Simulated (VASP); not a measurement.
# C (Cmme) in VASP: further runs, part 2 of 2

VASP 6.6.1.

### Step 4. Single point, PBEsol

File INCAR:

```
ALGO     = Normal         # electronic algorithm
EDIFF    = 1E-6           # SCF threshold, eV
ENCUT    = 600            # plane-wave cutoff, eV
GGA      = PS             # functional
GGA_COMPAT= False        
ISIF     = 2              # what is computed and relaxed
ISMEAR   = -1             # smearing method
LASPH    = True           # aspherical terms in the spheres
LCHARG   = False          # write CHGCAR
LREAL    = False          # projectors in reciprocal space
LWAVE    = False          # write WAVECAR
NBANDS   = 16             # bands
NELM     = 120            # most SCF steps
PREC     = Accurate       # precision mode
SIGMA    = 0.1            # smearing width, eV
```

File KPOINTS:

```
k-points
0
Gamma
  16 16 5
```

File POSCAR:

```
C
1.0
    1.2280480000     -2.1270620000      0.0000000000
    1.2280480000      2.1270620000      0.0000000000
    0.0000000000      0.0000000000      7.1732680000
C
4
Direct
    0.0833790000      0.9166210000      0.7531380000
    0.5833790000      0.4166210000      0.2468620000
    0.9166210000      0.0833790000      0.2468620000
    0.4166210000      0.5833790000      0.7531380000
```

Potentials or basis: VASP PAW PBE potentials, release 64 (C).

Started as:

```bash
$ cat potpaw_PBE.64/C/POTCAR > POTCAR
$ mpirun -np 1 vasp_std > vasp.out
```

OUTCAR:

```text
EDIFF = 1E-6
   ENCUT = 600
   GGA = PS
   ISIF = 2
   ISMEAR = -1
   LASPH = True
   LREAL = False
   NELM = 120
   PREC = Accurate

 ion  position               nearest neighbor table
   1  0.083  0.917  0.753-   4 1.42   4 1.42   4 1.42
   2  0.583  0.417  0.247-   3 1.42   3 1.42   3 1.42
   3  0.917  0.083  0.247-   2 1.42   2 1.42   2 1.42
   4  0.417  0.583  0.753-   1 1.42   1 1.42   1 1.42

  LATTYP: Found a hexagonal cell.
 ALAT       =     2.4561137274
 C/A-ratio  =     2.9205764863

  Lattice vectors:

 A1 = (   1.2280480000,  -2.1270620000,   0.0000000000)
 A2 = (   1.2280480000,   2.1270620000,   0.0000000000)
 A3 = (   0.0000000000,   0.0000000000,   7.1732680000)

Analysis of symmetry for initial positions (statically):
=====================================================================
 Subroutine PRICEL returns:
 Original cell was already a primitive cell.

 Routine SETGRP: Setting up the symmetry group for a
 hexagonal supercell.

 Subroutine GETGRP returns: Found  8 space group operations
 (whereof  4 operations were pure point group operations)
 out of a pool of 24 trial point group operations.

The static configuration has the point symmetry C_2h.
 The point group associated with its full space group is D_2h.

Analysis of symmetry for dynamics (positions and initial velocities):
=====================================================================
 Subroutine PRICEL returns:
 Original cell was already a primitive cell.

 Routine SETGRP: Setting up the symmetry group for a
 hexagonal supercell.

 Subroutine GETGRP returns: Found  8 space group operations
 (whereof  4 operations were pure point group operations)
 out of a pool of 24 trial point group operations.

The dynamic configuration has the point symmetry C_2h.
 The point group associated with its full space group is D_2h.

[... 119 lines left out ...]
   IALGO  =     38    algorithm
   IMIX   =      4    mixing-type and parameters
     AMIX     =   0.40;   BMIX     =  1.00
     AMIX_MAG =   1.60;   BMIX_MAG =  1.00
  volume/ion in A,a.u.               =       9.37        63.22
  Fermi-wavevector in a.u.,A,eV,Ry     =   1.232728  2.329518 20.675667  1.519619
  Thomas-Fermi vector in A             =   2.367487
   LORBIT       =      0    0 simple, 1 ext, 2 COOP (PROOUT), +10 PAW based schemes
   GGA     = PS    functional components
   LHFCALC =     F    Hartree Fock is set to
   AEXX    =    0.0000 exact exchange contribution
   IVDW    =     0    specifies the selected vdW correction
   LEPSILON=     F    determine dielectric tensor
   LRPA    =     F    only Hartree local field effects (RPA)
 non-spin polarized calculation
  energy-cutoff  :      600.00
  volume of cell :       37.48
 maximum number of plane-waves:      1276
   NGX =  9   NGY =  9   NGZ = 29

 number of electron      15.9999999 magnetization

 Free energy of the ion-electron system (eV)
  ---------------------------------------------------
  ext. energy  EPLUGINS =         0.00000000
  ---------------------------------------------------
  free energy    TOTEN  =       -38.58678913 eV

  energy without entropy =      -38.58595120  energy(sigma->0) =      -38.58637017

 E-fermi :   4.1030     XC(G=0): -10.0937

 val. band max:        3.8010365849   @ k =  -0.3125  -0.3750   0.0000
 cond. band min:       4.2993021011   @ k =   0.3125   0.3125   0.0000
 fundamental gap:      0.4982655161
 Fermi energy:         4.1029784130

 k-point     1 :       0.0000    0.0000    0.0000
  band No.  band energies     occupation
      1     -15.5525      2.00000
      2     -15.3715      2.00000
      3      -4.2932      2.00000
      4      -2.8775      2.00000
      5       1.1084      2.00000
      6       1.1147      2.00000
[... 433 lines left out ...]
      3      -2.8293      2.00000
      4      -2.5283      2.00000
      5      -2.4866      2.00000
      6      -1.4925      2.00000
[... 8 lines left out ...]
     15      16.1119      0.00000
     16      16.2257      0.00000

 [... further k-points ...]

------------------------ aborting loop because EDIFF is reached ----------------------------------------

  FORCE on cell =-STRESS in cart. coord.  units (eV):
  Direction    XX          YY          ZZ          XY          YZ          ZX
  --------------------------------------------------------------------------------------
  -------------------------------------------------------------------------------------
  Total        0.4422844      0.3909361      0.0129201      0.0000000     -0.0000000      0.0000000
  in kB       18.9090484     16.7137481      0.5523756      0.0000000     -0.0000000      0.0000000
  external PRESSURE =      12.0583907 kB  Pullay stress =       0.0000000 kB

 VOLUME and BASIS-vectors are now :
 -----------------------------------------------------------------------------
  energy-cutoff  :      600.00
  volume of cell :       37.48
      direct lattice vectors                 reciprocal lattice vectors
     1.228048000 -2.127062000  0.000000000     0.407150209 -0.235066021  0.000000000
     1.228048000  2.127062000  0.000000000     0.407150209  0.235066021  0.000000000
     0.000000000  0.000000000  7.173268000     0.000000000  0.000000000  0.139406474

 POSITION                                       TOTAL-FORCE (eV/Angst)
 -----------------------------------------------------------------------------------
      1.22805      1.77236      5.40246         0.000000      0.018119     -0.005152
      1.22805     -0.35470      1.77081         0.000000      0.018119      0.005152
      1.22805     -1.77236      1.77081         0.000000     -0.018119      0.005152
      1.22805      0.35470      5.40246         0.000000     -0.018119     -0.005152
 -----------------------------------------------------------------------------------
    total drift:                                0.000000     -0.000000      0.000000

  FREE ENERGIE OF THE ION-ELECTRON SYSTEM (eV)
  ---------------------------------------------------
  free  energy   TOTEN  =       -38.5867891331 eV

  energy  without entropy=      -38.5859512020  energy(sigma->0) =      -38.58637017
```

OSZICAR:

```text
N       E                     dE             d eps       ncg     rms          rms(c)
DAV:   1     0.416173194220E+02    0.41617E+02   -0.84883E+03  7016   0.102E+03
DAV:   2    -0.377822154324E+02   -0.79400E+02   -0.72282E+02  9920   0.201E+02
DAV:   3    -0.410154291698E+02   -0.32332E+01   -0.32136E+01  9272   0.382E+01
DAV:   4    -0.410438496948E+02   -0.28421E-01   -0.28411E-01  8944   0.429E+00
DAV:   5    -0.410443102140E+02   -0.46052E-03   -0.46051E-03  9024   0.518E-01    0.909E+00
DAV:   6    -0.391793173056E+02    0.18650E+01   -0.12681E+00  8368   0.701E+00    0.526E+00
DAV:   7    -0.385806450717E+02    0.59867E+00   -0.15442E+00  8656   0.786E+00    0.136E+00
DAV:   8    -0.385879175094E+02   -0.72724E-02   -0.71219E-02  8464   0.159E+00    0.273E-01
DAV:   9    -0.385865785179E+02    0.13390E-02   -0.19789E-03  8888   0.303E-01    0.101E-01
DAV:  10    -0.385867954514E+02   -0.21693E-03   -0.78653E-04  7592   0.168E-01    0.739E-02
DAV:  11    -0.385867879255E+02    0.75259E-05   -0.27796E-05  9408   0.340E-02    0.168E-02
DAV:  12    -0.385867891055E+02   -0.11800E-05   -0.16305E-06  7864   0.951E-03    0.395E-03
DAV:  13    -0.385867891331E+02   -0.27569E-07   -0.39257E-07  6784   0.498E-03
   1 F= -.38586789E+02 E0= -.38586370E+02  d E =-.837931E-03
```

stdout:

```text
POSCAR found type information on POSCAR C
 POSCAR found :  1 types and       4 ions
 scaLAPACK will be used
 -----------------------------------------------------------------------------
|                                                                             |
|                                                                             |
|     You enforced a specific xc type in the INCAR file but a different       |
|     I HOPE YOU KNOW WHAT YOU ARE DOING!                                     |
|                                                                             |
 -----------------------------------------------------------------------------

 LDA part: xc-table for (Slater+PW92), standard interpolation
 POSCAR, INCAR and KPOINTS ok, starting setup
 FFT: planning ... GRIDC
 FFT: planning ... GRID_SOFT
 FFT: planning ... GRID
 WAVECAR not read
 entering main loop
```

Run time: 1.9 min. Hardware: 1 thread of Intel Xeon 8259CL, shared host; peak memory 0.24 GiB.

Results:

```yaml
Free_energy: -38.5868 eV
Pressure: 1.2 GPa
Largest_force: 0.019 eV/Å
```

Forces on the atoms (eV/Å):
```
C    0.000  0.018 -0.005
C    0.000  0.018  0.005
C    0.000 -0.018  0.005
C    0.000 -0.018 -0.005
```

Caveat: this functional lacks dispersion, which binds layers or chains, so the pressure and a relaxed spacing across them are unreliable; the PAW data sets were made with another functional, which shifts forces and pressure a little.

### Step 5. Overview

| cell | pressure (GPa) | largest force (eV/Å) |
| --- | --- | --- |
| a = 2.432, b = 2.432, c = 7.319 Å, angles 90.0, 90.0, 120.0°, 4 atoms | 9.3 | 0.02 |
| a = 2.444, b = 2.444, c = 7.246 Å, angles 90.0, 90.0, 120.0°, 4 atoms | 5.2 | 0.02 |
| a = 2.456, b = 2.456, c = 7.173 Å, angles 90.0, 90.0, 120.0°, 4 atoms | 1.2 | 0.02 |

Alike in all rows: task single point; level PBEsol; potentials or basis VASP PAW PBE potentials, release 64 (C); no spin polarisation; k mesh 16 × 16 × 5; cutoff (eV) 600; smearing fermi-dirac 0.1 eV.

Caveats: this functional lacks dispersion, which binds layers or chains, so the pressure and a relaxed spacing across them are unreliable; the PAW data sets were made with another functional, which shifts forces and pressure a little; the stress differs along the axes, from -0 to 14 GPa (at least some runs); the stress differs along the axes, from -0 to 8 GPa (at least some runs).

Total energies depend on the potentials used, so only differences within one code and one set of settings carry meaning.
